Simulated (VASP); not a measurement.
# LiBr (Fm-3m) in VASP: further runs

LiBr is run at these levels: PBE; tasks: single point.

Everything below comes from runs of VASP 6.6.1. Logs are shortened: lines on timing, memory, paths and dates and some standing lists are left out, and cuts for length are marked.

### 1 The cell of the first run

It takes space group Fm-3m (No. 225, cubic). Conventional cell: a = 5.547 Å, b = 5.547 Å, c = 5.547 Å, α = 90.00°, β = 90.00°, γ = 90.00°. Within 3.7 Å of Li (site symmetry m-3m) lie 6 Br at 2.77 Å. Br (site symmetry m-3m) has 6 Li at 2.77 Å within 3.7 Å.

### 2 Single point, PBE

Contents of INCAR:

```
SYSTEM = LiBr
PREC     = Accurate       ! precision mode
ENCUT    = 750            ! plane-wave cutoff, eV
EDIFF    = 1E-6           ! SCF threshold, eV
ISMEAR   = 0              ! smearing method
SIGMA    = 0.01           ! smearing width, eV
LREAL    = .FALSE.        ! projectors in reciprocal space
LASPH    = .TRUE.         ! aspherical terms in the spheres
NELM     = 120            ! most SCF steps
ALGO     = Normal         ! electronic algorithm
ISIF     = 2              ! what is computed and relaxed
LWAVE    = .FALSE.        ! write WAVECAR
LCHARG   = .FALSE.        ! write CHGCAR
GGA      = PE             ! functional
NBANDS   = 12             ! bands
GGA_COMPAT= .FALSE.
```

Contents of KPOINTS:

```
regular mesh
0
G
  3 3 3
  0 0 0
```

Contents of POSCAR:

```
LiBr
1.0
    0.0000000000      2.7733468800      2.7733468800
    2.7733468800      0.0000000000      2.7733468800
    2.7733468800      2.7733468800      0.0000000000
Li Br
1 1
Direct
    0.0000000000      0.0000000000      0.0000000000
    0.5000000000      0.5000000000      0.5000000000
```

Potentials or basis: VASP PAW PBE potentials, release 64 (Li_sv, Br).

Launch:

```console
$ cat potpaw_PBE.64/Li_sv/POTCAR potpaw_PBE.64/Br/POTCAR > POTCAR
$ mpirun -np 1 vasp_std > vasp.out
```

OUTCAR:

```text
SYSTEM = LiBr
   PREC = Accurate
   ENCUT = 750
   EDIFF = 1E-6
   ISMEAR = 0
   LREAL = .FALSE.
   LASPH = .TRUE.
   NELM = 120
   ISIF = 2
   GGA = PE

 ion  position               nearest neighbor table
   1  0.000  0.000  0.000-
   2  0.500  0.500  0.500-

  LATTYP: Found a face centered cubic cell.
 ALAT       =     5.5466937600

  Lattice vectors:

 A1 = (   0.0000000000,   2.7733468800,   2.7733468800)
 A2 = (   2.7733468800,   0.0000000000,   2.7733468800)
 A3 = (   2.7733468800,   2.7733468800,   0.0000000000)

Analysis of symmetry for initial positions (statically):
=====================================================================
 Subroutine PRICEL returns:
 Original cell was already a primitive cell.

 Routine SETGRP: Setting up the symmetry group for a
 face centered cubic supercell.

 Subroutine GETGRP returns: Found 48 space group operations
 (whereof 48 operations were pure point group operations)
 out of a pool of 48 trial point group operations.

The static configuration has the point symmetry O_h .

Analysis of symmetry for dynamics (positions and initial velocities):
=====================================================================
 Subroutine PRICEL returns:
 Original cell was already a primitive cell.

 Routine SETGRP: Setting up the symmetry group for a
 face centered cubic supercell.

 Subroutine GETGRP returns: Found 48 space group operations
 (whereof 48 operations were pure point group operations)
 out of a pool of 48 trial point group operations.

The dynamic configuration has the point symmetry O_h .

 Subroutine INISYM returns: Found 48 space group operations
 (whereof 48 operations are pure point group operations),
 and found     1 'primitive' translations

----------------------------------------------------------------------------------------

                                     Primitive cell

  volume of cell :      42.6621

  direct lattice vectors                    reciprocal lattice vectors
     0.000000000  2.773346880  2.773346880    -0.180287581  0.180287581  0.180287581
     2.773346880  0.000000000  2.773346880     0.180287581 -0.180287581  0.180287581
     2.773346880  2.773346880  0.000000000     0.180287581  0.180287581 -0.180287581

  length of vectors
     3.922104771  3.922104771  3.922104771     0.312267250  0.312267250  0.312267250

  position of ions in fractional coordinates (direct lattice)
     0.000000000  0.000000000  0.000000000
     0.500000000  0.500000000  0.500000000

  ion indices of the primitive-cell ions
   primitive index   ion index
                 1           1
                 2           2

----------------------------------------------------------------------------------------

 KPOINTS: regular mesh

Automatic generation of k-mesh.
 Grid dimensions read from file:
 generate k-points for:    3    3    3

 Generating k-lattice:

  Cartesian coordinates                     Fractional coordinates (reciprocal lattice)
    -0.060095860  0.060095860  0.060095860     0.333333333  0.000000000  0.000000000
     0.060095860 -0.060095860  0.060095860     0.000000000  0.333333333  0.000000000
     0.060095860  0.060095860 -0.060095860     0.000000000  0.000000000  0.333333333

  Length of vectors
     0.104089083  0.104089083  0.104089083

  Shift w.r.t. Gamma in fractional coordinates (k-lattice)
     0.000000000  0.000000000  0.000000000

 Subroutine IBZKPT returns following result:
 ===========================================

 Found      4 irreducible k-points:

 Following reciprocal coordinates:
            Coordinates               Weight
  0.000000  0.000000  0.000000      1.000000
  0.333333  0.000000  0.000000      8.000000
  0.333333  0.333333  0.000000      6.000000
 -0.333333  0.333333  0.000000     12.000000
   k-points           NKPTS =      4   k-points in BZ     NKDIM =      4   number of bands    NBANDS=     12
   number of dos      NEDOS =    301   number of ions     NIONS =      2
   total plane-waves  NPLWV =  46656
   dimension x,y,z NGX =    36 NGY =   36 NGZ =   36
   dimension x,y,z NGXF=    72 NGYF=   72 NGZF=   72
   ions per type =               1   1
   NGX,Y,Z   is equivalent  to a cutoff of  15.26, 15.26, 15.26 a.u.
   NGXF,Y,Z  is equivalent  to a cutoff of  30.52, 30.52, 30.52 a.u.
 SYSTEM =  LiBr
   PREC   = accura    normal or accurate (medium, high low for compatibility)
   ISTART =      0    job   : 0-new  1-cont  2-samecut
   ICHARG =      2    charge: 1-file 2-atom 10-const
   ISPIN  =      1    spin polarized calculation?
   LNONCOLLINEAR =      F non collinear calculations
   LSORBIT =      F    spin-orbit coupling
   LASPH  =      T    aspherical Exc in radial PAW
   ENCUT  =  750.0 eV  55.12 Ry    7.42 a.u.   8.76  8.76  8.76*2*pi/ulx,y,z
   NELM   =    120;   NELMIN=  2; NELMDL= -5     # of ELM steps
   EDIFF  = 0.1E-05   stopping-criterion for ELM
   LREAL  =      F    real-space projection
   EDIFFG = 0.1E-04   stopping-criterion for IOM
   NSW    =      0    number of steps for IOM
   IBRION =     -1    ionic relax: 0-MD 1-quasi-New 2-CG
   NFREE  =      0    steps in history (QN), initial steepest desc. (CG)
   ISIF   =      2    stress and relaxation
   ISYM   =      2    0-nonsym 1-usesym 2-fastsym
   POTIM  = 0.5000    time-step for ionic-motion
   TEBEG  =    0.0;   TEEND  =   0.0 temperature during run
   PSTRESS=    0.0 pullay stress
   NELECT =      10.0000    total number of electrons
   NUPDOWN=      -1.0000    fix difference up-down
   EMIN   =  10.00;   EMAX   =-10.00  energy-range for DOS
   EFERMI =   0.00;   METHOD = LEGACY
   ISMEAR =     0;   SIGMA  =   0.01  broadening in eV -4-tet -1-fermi 0-gaus
   EFERMI_NEDOS =   21; number of points for ismear=-14 and -15
   IALGO  =     38    algorithm
   IMIX   =      4    mixing-type and parameters
     AMIX     =   0.40;   BMIX     =  1.00
     AMIX_MAG =   1.60;   BMIX_MAG =  1.00
  volume/ion in A,a.u.               =      21.33       143.95
  Fermi-wavevector in a.u.,A,eV,Ry     =   1.009394  1.907478 13.862648  1.018876
  Thomas-Fermi vector in A             =   2.142319
   LORBIT       =      0    0 simple, 1 ext, 2 COOP (PROOUT), +10 PAW based schemes
   GGA     = PE    functional components
   LHFCALC =     F    Hartree Fock is set to
   AEXX    =    0.0000 exact exchange contribution
   IVDW    =     0    specifies the selected vdW correction
   LEPSILON=     F    determine dielectric tensor
   LRPA    =     F    only Hartree local field effects (RPA)
 non-spin polarized calculation
 Gauss-broadening in eV      SIGMA  =   0.01
  energy-cutoff  :      750.00
  volume of cell :       42.66
 maximum number of plane-waves:      2006
   NGX = 17   NGY = 17   NGZ = 17

 number of electron      10.0000000 magnetization

 Free energy of the ion-electron system (eV)
  ---------------------------------------------------
  ext. energy  EPLUGINS =         0.00000000
  ---------------------------------------------------
  free energy    TOTEN  =        -6.57243609 eV

  energy without entropy =       -6.57243609  energy(sigma->0) =       -6.57243609

 E-fermi :   0.3226     XC(G=0):  -8.3052

 val. band max:        0.1838722995   @ k =   0.0000   0.0000   0.0000
 cond. band min:       5.0043755302   @ k =   0.0000   0.0000   0.0000
 fundamental gap:      4.8205032307
 Fermi energy:         0.3225934692

 k-point     1 :       0.0000    0.0000    0.0000
  band No.  band energies     occupation
      1     -44.3278      2.00000
      2     -13.1580      2.00000
      3       0.1839      2.00000
      4       0.1839      2.00000
      5       0.1839      2.00000
      6       5.0044      0.00000
      7      10.6419      0.00000
      8      10.6419      0.00000
      9      10.6419      0.00000
     10      12.2774      0.00000
     11      12.2774      0.00000
     12      12.2774      0.00000

 k-point     2 :       0.3333    0.0000    0.0000
  band No.  band energies     occupation
      1     -44.3272      2.00000
      2     -12.8333      2.00000
      3      -2.0491      2.00000
      4      -0.0094      2.00000
      5      -0.0094      2.00000
      6       5.9958      0.00000
      7       8.7341      0.00000
      8       8.7341      0.00000
      9      10.5244      0.00000
     10      13.3161      0.00000
     11      13.5356      0.00000
     12      13.5356      0.00000

 k-point     3 :       0.3333    0.3333    0.0000
  band No.  band energies     occupation
      1     -44.3269      2.00000
      2     -12.7098      2.00000
      3      -1.9903      2.00000
      4      -0.6671      2.00000
      5      -0.6671      2.00000
      6       6.8926      0.00000
      7       7.8154      0.00000
      8       9.5253      0.00000
      9      11.6383      0.00000
     10      11.6383      0.00000
     11      14.8687      0.00000
     12      16.9841      0.00000

 k-point     4 :      -0.3333    0.3333    0.0000
  band No.  band energies     occupation
      1     -44.3267      2.00000
      2     -12.5851      2.00000
      3      -1.9304      2.00000
      4      -1.8436      2.00000
      5      -0.4601      2.00000
      6       6.9146      0.00000
      7       9.3824      0.00000
      8       9.6665      0.00000
      9      10.0954      0.00000
     10      12.4721      0.00000
     11      14.5238      0.00000
     12      15.9703      0.00000

------------------------ aborting loop because EDIFF is reached ----------------------------------------

  FORCE on cell =-STRESS in cart. coord.  units (eV):
  Direction    XX          YY          ZZ          XY          YZ          ZX
  --------------------------------------------------------------------------------------
  -------------------------------------------------------------------------------------
  Total        0.0566723      0.0566723      0.0566723      0.0000000      0.0000000     -0.0000000
  in kB        2.1283290      2.1283290      2.1283290      0.0000000      0.0000000     -0.0000000
  external PRESSURE =       2.1283290 kB  Pullay stress =       0.0000000 kB

 VOLUME and BASIS-vectors are now :
 -----------------------------------------------------------------------------
  energy-cutoff  :      750.00
  volume of cell :       42.66
      direct lattice vectors                 reciprocal lattice vectors
     0.000000000  2.773346880  2.773346880    -0.180287581  0.180287581  0.180287581
     2.773346880  0.000000000  2.773346880     0.180287581 -0.180287581  0.180287581
     2.773346880  2.773346880  0.000000000     0.180287581  0.180287581 -0.180287581

 POSITION                                       TOTAL-FORCE (eV/Angst)
 -----------------------------------------------------------------------------------
      0.00000      0.00000      0.00000        -0.000000      0.000000      0.000000
      2.77335      2.77335      2.77335         0.000000     -0.000000     -0.000000
 -----------------------------------------------------------------------------------
    total drift:                                0.000000      0.000000      0.000000

  FREE ENERGIE OF THE ION-ELECTRON SYSTEM (eV)
  ---------------------------------------------------
  free  energy   TOTEN  =        -6.5724360942 eV

  energy  without entropy=       -6.5724360942  energy(sigma->0) =       -6.57243609
```

Wall time 8.7 s (1 thread of Intel Xeon 8259CL, shared host); peak memory 0.2 GiB.

Results:

- Free energy: -6.5724 eV
- Pressure: 0.2 GPa
- Band gap on the k mesh: 4.82 eV, direct

Caveat: the k points lie up to 0.65 Å⁻¹ apart. Expect the measured gap to be larger: semilocal functionals such as PBE lack the derivative discontinuity.

### 3 Single point, PBE

Contents of INCAR:

```
PREC = Accurate
ENCUT = 750
EDIFF = 1E-6
ISMEAR = 0
SIGMA = 0.01
LREAL = F
LASPH = T
NELM = 120
ALGO = Normal
ISIF = 2
LWAVE = F
LCHARG = T
GGA = PE
LELF = T
LVHAR = T
NBANDS = 12
GGA_COMPAT = F
```

Contents of KPOINTS:

```
Automatic mesh
0
Gamma
  3 3 3
```

POSCAR is that of step 2.

Potentials or basis: VASP PAW PBE potentials, release 64 (Li_sv, Br).

Launch:

```console
$ cat potpaw_PBE.64/Li_sv/POTCAR potpaw_PBE.64/Br/POTCAR > POTCAR
$ mpirun -np 1 vasp_std > vasp.out
```

Wall time 12 s (1 thread of Intel Xeon 8259CL, shared host); peak memory 0.2 GiB.

The run converged. Its results:

| Property | Result |
| --- | --- |
| Free energy | -6.5724 eV |
| Pressure | 0.2 GPa |
| Band gap on the k mesh | 4.82 eV, direct |

Levels at points of the mesh, in eV from the valence-band top:
| k point | band 3 | band 4 | band 5 | band 6 | band 7 | band 8 |
| --- | --- | --- | --- | --- | --- | --- |
| (0.00, 0.00, 0.00) | 0.00 | 0.00 | 0.00 | 4.82 | 10.46 | 10.46 |

Caveat: the k points lie up to 0.65 Å⁻¹ apart.
